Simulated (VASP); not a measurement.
A run of VASP 6.6.1 is set up as follows.

Contents of INCAR:

```
SYSTEM = Zn4SiN
PREC = Accurate
ENCUT = 520
EDIFF = 1E-6
ISMEAR = 0
SIGMA = 0.1
LREAL = .False.
LASPH = .True.
NELM = 60
ALGO = Normal
ISIF = 2
LWAVE = .False.
LCHARG = .True.
GGA = PE
LELF = .True.
LVHAR = .True.
NBANDS = 38
```

KPOINTS

```
Automatic mesh
0
Gamma
  10 10 8
  0 0 0
```

Contents of POSCAR:

```
Zn4SiN
1.0
    3.9868732953      0.0000000000      0.0000000000
    0.0000000000      3.9868732953      0.0000000000
    0.0000000000      0.0000000000      5.6085428301
Zn Si N
4 1 1
Direct
    0.5000000000      0.0000000000      0.7680806460
    0.0000000000      0.5000000000      0.2319193540
    0.5000000000      0.0000000000      0.2319193540
    0.0000000000      0.5000000000      0.7680806460
    0.5000000000      0.5000000000      0.5000000000
    0.0000000000      0.0000000000      0.0000000000
```

Potentials or basis: VASP PAW PBE potentials, release 64 (Zn, Si, N).

The run is started by

```sh
$ cat potpaw_PBE.64/Zn/POTCAR potpaw_PBE.64/Si/POTCAR potpaw_PBE.64/N/POTCAR > POTCAR
$ mpirun -np 1 vasp_std > vasp.out
```

What does it give for the largest force?

0.009 eV/Å.

Estimate the band gap on the k mesh.

zero (an odd number of electrons rules out a gap without spin polarisation).

Forces on the atoms (eV/Å):
```
Zn   0.000  0.000 -0.009
Zn   0.000  0.000  0.009
Zn   0.000  0.000  0.009
Zn   0.000  0.000 -0.009
Si   0.000  0.000  0.000
N    0.000  0.000  0.000
```

Cost: the PBE single point behind this (6 atoms in its input) took 4.4 min of wall time on one MPI rank of Intel Xeon 8481C. The host was shared with other jobs, which can slow a run.
